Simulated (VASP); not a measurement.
Input of a VASP 6.6.1 run:

INCAR

```
ALGO     = Normal         # electronic algorithm
EDIFF    = 1E-6           # SCF threshold, eV
ENCUT    = 520            # plane-wave cutoff, eV
GGA_COMPAT= False        
ISIF     = 2              # what is computed and relaxed
ISMEAR   = -1             # smearing method
ISPIN    = 2              # spin polarisation
LASPH    = True           # aspherical terms in the spheres
LCHARG   = True           # write CHGCAR
LELF     = True           # ELF
LMAXMIX  = 4              # l up to which the mixer works
LORBIT   = 11             # projections on sites
LREAL    = Auto         
LVHAR    = True         
LWAVE    = False          # write WAVECAR
MAGMOM   = 0 0 0 0 0 0 0 0 0 0 0 0.07 0 0.01 0 0 0.18 0.15 0 0.01 0.01 0 0.01 0 0.05 0 0.11 0.03 0.01 0.01 0.02 0.12 0 0.01 0.03 -0.01 # initial moments
NBANDS   = 128            # bands
NELM     = 200            # most SCF steps
NUPDOWN  = 1.0            # fixed moment
PREC     = Accurate       # precision mode
SIGMA    = 0.01           # smearing width, eV
```

KPOINTS

```
Automatic mesh
0
Gamma
  1 1 1
  0.25 0.25 0.25
```

File POSCAR:

```
ScSi11O24
1.0
   -2.5104095144      4.3481568267      5.5092742089
    5.0208190287      0.0000000000      5.5092742089
    5.0208190287      8.6963136534      0.0000000000
Si O Sc
11 24 1
Direct
    0.3999777476      0.9060421186      0.0440964384
    0.9098848769      0.4304161222      0.2632695081
   -0.0061880212     -0.0056825323      0.2603698142
    0.5029376849      0.4931101895      0.0060329821
    0.0782488438      0.5684336622      0.4486840113
    0.5895803501      0.0638048012      0.2038752913
    0.3983284649      0.9706220709      0.5391463638
    0.9018726195      0.4321260491      0.7789328738
    0.0035702000      0.0054420255      0.7642620075
    0.1112780470      0.5714698718      0.9308865675
    0.6060607705      0.0660865437      0.7190144894
    0.0565520578      0.4873651345      0.3241025047
    0.5516359085      0.9547886741      0.1039823528
    0.0525709582      0.8060877814      0.3918164678
    0.5698616718      0.2954917251      0.1259940379
    0.1762613358      0.0098030644      0.1149123684
    0.6922952612      0.5386107752      0.3387916832
    0.2899754912      0.4612847497      0.4795051016
    0.8113283893      0.9666268783      0.2214176898
    0.4231505655      0.6705875300      0.0863348041
    0.9355846414      0.1932772198      0.3139356537
    0.4301868983      0.0404578141      0.3623516689
    0.9551802319      0.5086000315      0.0863801296
    0.0748514416      0.4913377735      0.8112369647
    0.5593663612      1.0352114527      0.5806933447
    0.0856085449      0.8088623531      0.8812360728
    0.5862902208      0.2960620834      0.6901821546
    0.1717043355      0.0653328693      0.6146143422
    0.6895035344      0.5360148624      0.8678103416
    0.3320947642      0.4695190265      0.9503007539
    0.8310205732      0.9537214500      0.7270922634
    0.4300819558      0.7369826981      0.6005423041
    0.9263920203      0.1943039461      0.8335018063
    0.4466242627     -0.0139345739      0.8671662306
    0.9128894787      0.5162829559      0.6037606688
    0.5003933653      0.5048717606      0.5308053913
```

Potentials or basis: VASP PAW LDA potentials, release 64 (Si, O, Sc_sv).

Run with:

```console
$ cat potpaw_LDA.64/Si/POTCAR potpaw_LDA.64/O/POTCAR potpaw_LDA.64/Sc_sv/POTCAR > POTCAR
$ mpirun -np 1 vasp_std > vasp.out
```

Task: What does it give for the pressure?

Result: -4.7 GPa.

Task: What does it give for the largest force?

Result: 0.372 eV/Å.

Stress tensor (GPa, compression positive):
```
-4.06 -1.00 -0.30
-1.00 -5.17 -0.34
-0.30 -0.34 -4.99
```

Caveat: the k points lie up to 0.92 Å⁻¹ apart, too coarse for converged energies, forces and pressures; the total moment is fixed, so each spin has its own Fermi level and the state may be an excited one.

The LDA single point behind this (36 atoms in its input) needed 7.2 min of wall time on one MPI rank of virtual AMD Turin. The host was shared with other jobs.
